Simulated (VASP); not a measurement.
# BN (P6_3mc) in VASP: a series of runs, part 4 of 4

VASP 6.6.1.

## (6) Single point, PBE

File INCAR:

```
SYSTEM = BN
PREC     = Accurate       ! precision mode
ENCUT    = 600            ! plane-wave cutoff, eV
EDIFF    = 1E-6           ! SCF threshold, eV
ISMEAR   = 0              ! smearing method
SIGMA    = 0.05           ! smearing width, eV
LREAL    = .False.        ! projectors in reciprocal space
LASPH    = .True.         ! aspherical terms in the spheres
NELM     = 120            ! most SCF steps
ALGO     = Normal         ! electronic algorithm
ISIF     = 2              ! what is computed and relaxed
LWAVE    = .False.        ! write WAVECAR
LCHARG   = .True.         ! write CHGCAR
GGA      = PE             ! functional
LELF     = .True.         ! ELF
LVHAR    = .True.       
NBANDS   = 16             ! bands
GGA_COMPAT= .False.
```

File KPOINTS:

```
regular mesh
0
Gamma
  12 12 6
  0 0 0
```

File POSCAR:

```
BN
1.0
    2.6115410997      0.0000000000      0.0000000000
   -1.3057705498      2.2616609353      0.0000000000
    0.0000000000      0.0000000000      4.0424044682
B N
2 2
Direct
    0.6666666667      0.3333333333      0.9998064452
    0.3333333333      0.6666666667      0.4998064452
    0.6666666667      0.3333333333      0.6725358813
    0.3333333333      0.6666666667      0.1725358813
```

Potentials or basis: VASP PAW PBE potentials, release 64 (B, N).

Command:

```console
$ cat potpaw_PBE.64/B/POTCAR potpaw_PBE.64/N/POTCAR > POTCAR
$ mpirun -np 1 vasp_std > vasp.out
```

OUTCAR:

```text
SYSTEM = BN
   PREC = Accurate
   ENCUT = 600
   EDIFF = 1E-6
   ISMEAR = 0
   LREAL = .False.
   LASPH = .True.
   NELM = 120
   ISIF = 2
   GGA = PE

 ion  position               nearest neighbor table
   1  0.667  0.333  1.000-   3 1.32   4 1.66   4 1.66   4 1.66
   2  0.333  0.667  0.500-   4 1.32   3 1.66   3 1.66   3 1.66
   3  0.667  0.333  0.673-   1 1.32   2 1.66   2 1.66   2 1.66
   4  0.333  0.667  0.173-   2 1.32   1 1.66   1 1.66   1 1.66

  LATTYP: Found a hexagonal cell.
 ALAT       =     2.6115410997
 C/A-ratio  =     1.5479000000

  Lattice vectors:

 A1 = (   2.6115410997,   0.0000000000,   0.0000000000)
 A2 = (  -1.3057705498,   2.2616609353,   0.0000000000)
 A3 = (   0.0000000000,   0.0000000000,   4.0424044682)

Analysis of symmetry for initial positions (statically):
=====================================================================
 Subroutine PRICEL returns:
 Original cell was already a primitive cell.

 Routine SETGRP: Setting up the symmetry group for a
 hexagonal supercell.

 Subroutine GETGRP returns: Found 12 space group operations
 (whereof  6 operations were pure point group operations)
 out of a pool of 24 trial point group operations.

The static configuration has the point symmetry C_3v.
 The point group associated with its full space group is C_6v.

Analysis of symmetry for dynamics (positions and initial velocities):
=====================================================================
 Subroutine PRICEL returns:
 Original cell was already a primitive cell.

 Routine SETGRP: Setting up the symmetry group for a
 hexagonal supercell.

 Subroutine GETGRP returns: Found 12 space group operations
 (whereof  6 operations were pure point group operations)
 out of a pool of 24 trial point group operations.

The dynamic configuration has the point symmetry C_3v.
 The point group associated with its full space group is C_6v.

 Subroutine INISYM returns: Found 12 space group operations
 (whereof  6 operations are pure point group operations),
 and found     1 'primitive' translations

----------------------------------------------------------------------------------------

                                     Primitive cell

  volume of cell :      23.8761

  direct lattice vectors                    reciprocal lattice vectors
     2.611541100  0.000000000  0.000000000     0.382915666  0.221076463  0.000000000
    -1.305770550  2.261660935  0.000000000     0.000000000  0.442152926  0.000000000
     0.000000000  0.000000000  4.042404468     0.000000000  0.000000000  0.247377522

  length of vectors
     2.611541100  2.611541100  4.042404468     0.442152926  0.442152926  0.247377522

  position of ions in fractional coordinates (direct lattice)
     0.666666667  0.333333333  0.999806445
     0.333333333  0.666666667  0.499806445
     0.666666667  0.333333333  0.672535881
     0.333333333  0.666666667  0.172535881

  ion indices of the primitive-cell ions
   primitive index   ion index
                 1           1
                 2           2
                 3           3
                 4           4

----------------------------------------------------------------------------------------

 KPOINTS: regular mesh

Automatic generation of k-mesh.
 Grid dimensions read from file:
 generate k-points for:   12   12    6

 Generating k-lattice:

  Cartesian coordinates                     Fractional coordinates (reciprocal lattice)
     0.031909639  0.018423039  0.000000000     0.083333333  0.000000000  0.000000000
     0.000000000  0.036846077  0.000000000     0.000000000  0.083333333  0.000000000
     0.000000000  0.000000000  0.041229587     0.000000000  0.000000000  0.166666667

  Length of vectors
     0.036846077  0.036846077  0.041229587

  Shift w.r.t. Gamma in fractional coordinates (k-lattice)
     0.000000000  0.000000000  0.000000000

 Subroutine IBZKPT returns following result:
 ===========================================

 Found     76 irreducible k-points:

 Following reciprocal coordinates:
            Coordinates               Weight
  0.000000  0.000000  0.000000      1.000000
  0.083333  0.000000  0.000000      6.000000
  0.166667  0.000000  0.000000      6.000000
  0.250000  0.000000  0.000000      6.000000
  0.333333  0.000000  0.000000      6.000000
  0.416667  0.000000  0.000000      6.000000
[... 16 lines left out ...]
  0.250000  0.000000  0.166667     12.000000
  0.333333  0.000000  0.166667     12.000000
 [... further k-points ...]
   k-points           NKPTS =     76   k-points in BZ     NKDIM =     76   number of bands    NBANDS=     16
   number of dos      NEDOS =    301   number of ions     NIONS =      4
   total plane-waves  NPLWV =  18432
   dimension x,y,z NGX =    24 NGY =   24 NGZ =   32
   dimension x,y,z NGXF=    48 NGYF=   48 NGZF=   64
   ions per type =               2   2
   NGX,Y,Z   is equivalent  to a cutoff of  15.28, 15.28, 13.16 a.u.
   NGXF,Y,Z  is equivalent  to a cutoff of  30.56, 30.56, 26.32 a.u.
 SYSTEM =  BN
   PREC   = accura    normal or accurate (medium, high low for compatibility)
   ISTART =      0    job   : 0-new  1-cont  2-samecut
   ICHARG =      2    charge: 1-file 2-atom 10-const
   ISPIN  =      1    spin polarized calculation?
   LNONCOLLINEAR =      F non collinear calculations
   LSORBIT =      F    spin-orbit coupling
   LASPH  =      T    aspherical Exc in radial PAW
   ENCUT  =  600.0 eV  44.10 Ry    6.64 a.u.   5.22  5.22  8.07*2*pi/ulx,y,z
   NELM   =    120;   NELMIN=  2; NELMDL= -5     # of ELM steps
   EDIFF  = 0.1E-05   stopping-criterion for ELM
   LREAL  =      F    real-space projection
   EDIFFG = 0.1E-04   stopping-criterion for IOM
   NSW    =      0    number of steps for IOM
   IBRION =     -1    ionic relax: 0-MD 1-quasi-New 2-CG
   NFREE  =      0    steps in history (QN), initial steepest desc. (CG)
   ISIF   =      2    stress and relaxation
   ISYM   =      2    0-nonsym 1-usesym 2-fastsym
   POTIM  = 0.5000    time-step for ionic-motion
   TEBEG  =    0.0;   TEEND  =   0.0 temperature during run
   PSTRESS=    0.0 pullay stress
   NELECT =      16.0000    total number of electrons
   NUPDOWN=      -1.0000    fix difference up-down
   EMIN   =  10.00;   EMAX   =-10.00  energy-range for DOS
   EFERMI =   0.00;   METHOD = LEGACY
   ISMEAR =     0;   SIGMA  =   0.05  broadening in eV -4-tet -1-fermi 0-gaus
   EFERMI_NEDOS =   21; number of points for ismear=-14 and -15
   IALGO  =     38    algorithm
   IMIX   =      4    mixing-type and parameters
     AMIX     =   0.40;   BMIX     =  1.00
     AMIX_MAG =   1.60;   BMIX_MAG =  1.00
  volume/ion in A,a.u.               =       5.97        40.28
  Fermi-wavevector in a.u.,A,eV,Ry     =   1.432606  2.707233 27.924055  2.052360
  Thomas-Fermi vector in A             =   2.552215
   LORBIT       =      0    0 simple, 1 ext, 2 COOP (PROOUT), +10 PAW based schemes
   GGA     = PE    functional components
   LHFCALC =     F    Hartree Fock is set to
   AEXX    =    0.0000 exact exchange contribution
   IVDW    =     0    specifies the selected vdW correction
   LEPSILON=     F    determine dielectric tensor
   LRPA    =     F    only Hartree local field effects (RPA)
 non-spin polarized calculation
 Gauss-broadening in eV      SIGMA  =   0.05
  energy-cutoff  :      600.00
  volume of cell :       23.88
 maximum number of plane-waves:       808
 NGX is ok and might be reduce to    24

 number of electron      16.0000002 magnetization

 Free energy of the ion-electron system (eV)
  ---------------------------------------------------
  ext. energy  EPLUGINS =         0.00000000
  ---------------------------------------------------
  free energy    TOTEN  =       -33.13791458 eV

  energy without entropy =      -33.13791458  energy(sigma->0) =      -33.13791458

 E-fermi :   8.2896     XC(G=0): -12.7299

 val. band max:        7.9974373013   @ k =   0.0000   0.0000   0.0000
 cond. band min:      10.6475834041   @ k =   0.3333   0.3333   0.0000
 fundamental gap:      2.6501461028
 Fermi energy:         8.2896271461

 k-point     1 :       0.0000    0.0000    0.0000
  band No.  band energies     occupation
      1     -12.9892      2.00000
      2      -8.7116      2.00000
      3      -3.5313      2.00000
      4       4.8946      2.00000
      5       4.8946      2.00000
      6       4.9225      2.00000
[... 433 lines left out ...]
      3      -1.7217      2.00000
      4       0.0257      2.00000
      5       1.5152      2.00000
      6       2.9841      2.00000
[... 8 lines left out ...]
     15      23.3548      0.00000
     16      24.1989      0.00000

 [... further k-points ...]
[... 5 lines left out ...]
  --------------------------------------------------------------------------------------
  -------------------------------------------------------------------------------------
  Total       -2.2846631     -2.2846631     16.6310099     -0.0000000      0.0000000      0.0000000
  in kB     -153.3093420   -153.3093420   1116.0022703     -0.0000000      0.0000000      0.0000000
  external PRESSURE =     269.7945288 kB  Pullay stress =       0.0000000 kB

 VOLUME and BASIS-vectors are now :
 -----------------------------------------------------------------------------
  energy-cutoff  :      600.00
  volume of cell :       23.88
      direct lattice vectors                 reciprocal lattice vectors
     2.611541100  0.000000000  0.000000000     0.382915666  0.221076463  0.000000000
    -1.305770550  2.261660935  0.000000000     0.000000000  0.442152926  0.000000000
     0.000000000  0.000000000  4.042404468     0.000000000  0.000000000  0.247377522

 POSITION                                       TOTAL-FORCE (eV/Angst)
 -----------------------------------------------------------------------------------
      1.30577      0.75389      4.04162        -0.000000      0.000000      8.426449
     -0.00000      1.50777      2.02042        -0.000000      0.000000      8.426449
      1.30577      0.75389      2.71866        -0.000000      0.000000     -8.426449
     -0.00000      1.50777      0.69746         0.000000     -0.000000     -8.426449
 -----------------------------------------------------------------------------------
    total drift:                                0.000000      0.000000     -0.000161

  FREE ENERGIE OF THE ION-ELECTRON SYSTEM (eV)
  ---------------------------------------------------
  free  energy   TOTEN  =       -33.1379145803 eV

  energy  without entropy=      -33.1379145803  energy(sigma->0) =      -33.13791458
```

It took 28 s on 1 thread of Intel Xeon 8481C, shared host; peak memory 0.16 GiB.

What came out:

```
Free energy            : -33.1379 eV
Pressure               : 27.0 GPa
Largest force          : 8.426 eV/Å
Band gap on the k mesh : 2.65 eV (least direct gap 6.17 eV)
```

Forces in eV/Å, atoms in the order of the input:
```
B    0.000  0.000  8.426
B    0.000  0.000  8.426
N    0.000  0.000 -8.426
N    0.000  0.000 -8.426
```

Caveat: the stress differs along the axes, from -15 to 112 GPa; forces of over 1 eV/Å act on the atoms, so gaps and moduli don't describe the material at rest.

## (7) Summary

| cell | gap on the mesh (eV) | pressure (GPa) | largest force (eV/Å) |
| --- | --- | --- | --- |
| a = 2.541, b = 2.541, c = 4.269 Å, angles 90.0, 90.0, 120.0°, 4 atoms, atomic positions A | 2.76 | 4.4 | 4.38 |
| a = 2.490, b = 2.490, c = 4.447 Å, angles 90.0, 90.0, 120.0°, 4 atoms, atomic positions B | 5.74 | 6.3 | 0.58 |
| a = 2.627, b = 2.627, c = 3.996 Å, angles 90.0, 90.0, 120.0°, 4 atoms, atomic positions C | 4.05 | 12.8 | 4.00 |
| a = 2.502, b = 2.502, c = 4.403 Å, angles 90.0, 90.0, 120.0°, 4 atoms, atomic positions A | 2.44 | 0.7 | 3.96 |
| a = 2.612, b = 2.612, c = 4.042 Å, angles 90.0, 90.0, 120.0°, 4 atoms, atomic positions D | 2.65 | 27.0 | 8.43 |

Alike in all rows: task single point; level PBE; potentials or basis VASP PAW PBE potentials, release 64 (B, N); no spin polarisation; k mesh 12 × 12 × 6; cutoff (eV) 600; smearing gaussian 0.05 eV.

Caveats: forces of over 1 eV/Å act on the atoms, so gaps and moduli don't describe the material at rest (at least some runs); the cell stands under pressure (at least some runs); the stress differs along the axes, from -35 to 27 GPa (at least some runs); the stress differs along the axes, from -23 to 85 GPa (at least some runs); the stress differs along the axes, from -39 to 21 GPa (at least some runs); the stress differs along the axes, from -15 to 112 GPa (at least some runs).

Total energies depend on the potentials used, so only differences within one code and one set of settings carry meaning.
